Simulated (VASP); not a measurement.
# WSeS (v_hb.b) in VASP: single point with PBEsol+D3(BJ)

Aim: the single point of WSeS (v_hb.b) with PBEsol+D3(BJ).

All numbers are computed with VASP 6.6.1; they aren't measurements. Logs are shortened: lines on timing, memory, paths and dates and some standing lists are left out, and cuts for length are marked.

### Step 1. The cell of the first run

The cell holds a slab with vacuum, 3 atoms: a = 3.181 Å, b = 3.181 Å, c = 24.520 Å, α = 90.00°, β = 90.00°, γ = 120.00°.

### Step 2. Single point, PBEsol+D3(BJ)

Contents of INCAR:

```
ALGO = Normal
DIPOL = 0.5 0.5 0.619
EDIFF = 1E-6
ENCUT = 400
GGA = PS
GGA_COMPAT = F
IDIPOL = 3
ISIF = 2
ISMEAR = 0
IVDW = 12
LASPH = T
LCHARG = F
LDIPOL = T
LREAL = F
LWAVE = F
NBANDS = 20
NELM = 120
NELMDL = -8
PREC = Accurate
SIGMA = 0.04
```

Contents of KPOINTS:

```
k-points
0
Gamma
  12 12 1
```

Contents of POSCAR:

```
WSeS
1.0
    3.1813366472      0.0000000000      0.0000000000
   -1.5906683236      2.7551183544      0.0000000000
    0.0000000000      0.0000000000     24.5200000000
S W Se
1 1 1
Direct
    0.3333333333      0.6666666667      0.5541907881
    0.6666666667      0.3333333333      0.6168425375
    0.3333333333      0.6666666667      0.6866756865
```

Potentials or basis: VASP PAW PBE potentials, release 64 (S, W_sv, Se).

Run with:

```bash
> cat potpaw_PBE.64/S/POTCAR potpaw_PBE.64/W_sv/POTCAR potpaw_PBE.64/Se/POTCAR > POTCAR
> mpirun -np 1 vasp_std > vasp.out
```

OUTCAR:

```text
EDIFF = 1E-6
   ENCUT = 400
   GGA = PS
   ISIF = 2
   ISMEAR = 0
   IVDW = 12
   LASPH = T
   LREAL = F
   NELM = 120
   NELMDL = -8
   PREC = Accurate
 IVDW          = 12

 ion  position               nearest neighbor table
   1  0.333  0.667  0.554-   2 2.39   2 2.39   2 2.39
   2  0.667  0.333  0.617-   1 2.39   1 2.39   1 2.39   3 2.51   3 2.51   3 2.51
   3  0.333  0.667  0.687-   2 2.51   2 2.51   2 2.51

  LATTYP: Found a hexagonal cell.
 ALAT       =     3.1813366472
 C/A-ratio  =     7.7074521559

  Lattice vectors:

 A1 = (   3.1813366472,   0.0000000000,   0.0000000000)
 A2 = (  -1.5906683236,   2.7551183544,   0.0000000000)
 A3 = (   0.0000000000,   0.0000000000,  24.5200000000)

Analysis of symmetry for initial positions (statically):
=====================================================================
 Subroutine PRICEL returns:
 Original cell was already a primitive cell.

 Routine SETGRP: Setting up the symmetry group for a
 hexagonal supercell.

 Subroutine GETGRP returns: Found  6 space group operations
 (whereof  6 operations were pure point group operations)
 out of a pool of 24 trial point group operations.

The static configuration has the point symmetry C_3v.

Analysis of symmetry for dynamics (positions and initial velocities):
=====================================================================
 Subroutine PRICEL returns:
 Original cell was already a primitive cell.

 Routine SETGRP: Setting up the symmetry group for a
 hexagonal supercell.

 Subroutine GETGRP returns: Found  6 space group operations
 (whereof  6 operations were pure point group operations)
 out of a pool of 24 trial point group operations.

The dynamic configuration has the point symmetry C_3v.

 Subroutine INISYM returns: Found  6 space group operations
 (whereof  6 operations are pure point group operations),
 and found     1 'primitive' translations

----------------------------------------------------------------------------------------

                                     Primitive cell

  volume of cell :     214.9168

  direct lattice vectors                    reciprocal lattice vectors
     3.181336647  0.000000000  0.000000000     0.314333285  0.181480407  0.000000000
    -1.590668324  2.755118354  0.000000000     0.000000000  0.362960814  0.000000000
     0.000000000  0.000000000 24.520000000     0.000000000  0.000000000  0.040783034
[... 84 lines left out ...]
   IBRION =     -1    ionic relax: 0-MD 1-quasi-New 2-CG
   NFREE  =      0    steps in history (QN), initial steepest desc. (CG)
   ISIF   =      2    stress and relaxation
   ISYM   =      2    0-nonsym 1-usesym 2-fastsym
   POTIM  = 0.5000    time-step for ionic-motion
   TEBEG  =    0.0;   TEEND  =   0.0 temperature during run
   PSTRESS=    0.0 pullay stress
   NELECT =      26.0000    total number of electrons
   NUPDOWN=      -1.0000    fix difference up-down
   EMIN   =  10.00;   EMAX   =-10.00  energy-range for DOS
   EFERMI =   0.00;   METHOD = LEGACY
   ISMEAR =     0;   SIGMA  =   0.04  broadening in eV -4-tet -1-fermi 0-gaus
   EFERMI_NEDOS =   21; number of points for ismear=-14 and -15
   IALGO  =     38    algorithm
   IMIX   =      4    mixing-type and parameters
     AMIX     =   0.40;   BMIX     =  1.00
     AMIX_MAG =   1.60;   BMIX_MAG =  1.00
  volume/ion in A,a.u.               =      71.64       483.44
  Fermi-wavevector in a.u.,A,eV,Ry     =   0.809672  1.530058  8.919556  0.655569
  Thomas-Fermi vector in A             =   1.918706
   LORBIT       =      0    0 simple, 1 ext, 2 COOP (PROOUT), +10 PAW based schemes
   GGA     = PS    functional components
   LHFCALC =     F    Hartree Fock is set to
   AEXX    =    0.0000 exact exchange contribution
   IVDW    =    12    specifies the selected vdW correction
   LEPSILON=     F    determine dielectric tensor
   LRPA    =     F    only Hartree local field effects (RPA)
 non-spin polarized calculation
 Gauss-broadening in eV      SIGMA  =   0.04
  energy-cutoff  :      400.00
  volume of cell :      214.92
 maximum number of plane-waves:      3925
 NGX is ok and might be reduce to    24
   NGX = 11   NGY = 11   NGZ = 79

 dipolmoment           0.000000      0.000000      0.000018 electrons x Angstroem

 number of electron      26.0000000 magnetization

 dipolmoment           0.000000      0.000000     -0.033232 electrons x Angstroem

 Free energy of the ion-electron system (eV)
  ---------------------------------------------------
  ext. energy  EPLUGINS =         0.00000000
  ---------------------------------------------------
  free energy    TOTEN  =       -24.20479849 eV

  energy without entropy =      -24.20479849  energy(sigma->0) =      -24.20479849

 E-fermi :  -2.0154     XC(G=0):  -3.2785

 val. band max:       -2.3385326588   @ k =   0.3333   0.3333   0.0000
 cond. band min:      -0.5357624359   @ k =   0.1667   0.1667   0.0000
 fundamental gap:      1.8027702229
 Fermi energy:        -2.0154258267

 k-point     1 :       0.0000    0.0000    0.0000
  band No.  band energies     occupation
      1     -76.1926      2.00000
      2     -40.4888      2.00000
      3     -40.2857      2.00000
      4     -40.2857      2.00000
      5     -17.3555      2.00000
      6     -15.7723      2.00000
[... 426 lines left out ...]
     19       4.6427      0.00000
     20       6.8493      0.00000

------------------------ aborting loop because EDIFF is reached ----------------------------------------

 vacuum level on the upper side and lower side of the slab       (xc-potential included)        -0.349         0.323

 Edisp (eV)   -0.81771

 E8    (eV) :    -0.5613

  FORCE on cell =-STRESS in cart. coord.  units (eV):
  Direction    XX          YY          ZZ          XY          YZ          ZX
  --------------------------------------------------------------------------------------
  -------------------------------------------------------------------------------------
  Total       0.13926     0.13926     0.26003     0.00000     0.00000     0.00000
  in kB       1.03814     1.03814     1.93847     0.00000     0.00000     0.00000
  external pressure =        1.34 kB  Pullay stress =        0.00 kB

 VOLUME and BASIS-vectors are now :
 -----------------------------------------------------------------------------
  energy-cutoff  :      400.00
  volume of cell :      214.92
      direct lattice vectors                 reciprocal lattice vectors
     3.181336647  0.000000000  0.000000000     0.314333285  0.181480407  0.000000000
    -1.590668324  2.755118354  0.000000000     0.000000000  0.362960814  0.000000000
     0.000000000  0.000000000 24.520000000     0.000000000  0.000000000  0.040783034

 POSITION                                       TOTAL-FORCE (eV/Angst)
 -----------------------------------------------------------------------------------
     -0.00000      1.83675     13.58876        -0.000000     -0.000000     -0.097479
      1.59067      0.91837     15.12498         0.000000      0.000000      0.015520
     -0.00000      1.83675     16.83729        -0.000000     -0.000000      0.081959
 -----------------------------------------------------------------------------------
    total drift:                               -0.000000      0.000000     -0.000154

  FREE ENERGIE OF THE ION-ELECTRON SYSTEM (eV)
  ---------------------------------------------------
  free  energy   TOTEN  =       -25.0225128207 eV

  energy  without entropy=      -25.0225128207  energy(sigma->0) =      -25.02251282

 vacuum level on the upper side and lower side of the slab         2.670         3.365
```

Run time: 3.2 min. Hardware: 1 thread of Intel Xeon 8259CL, shared host; peak memory 0.32 GiB.

Results:

```
Free energy                : -25.0225 eV
Largest force              : 0.097 eV/Å
Band gap on the k mesh     : 1.80 eV, indirect (least direct gap 1.94 eV)
Dispersion energy per atom : -0.273 eV
```

Forces on the atoms (eV/Å):
```
S    0.000  0.000 -0.097
W    0.000  0.000  0.016
Se   0.000  0.000  0.082
```

Caveat: the PAW data sets were made with another functional, which shifts forces and pressure a little; spin-orbit coupling is left out, which moves the levels of the heavy elements.
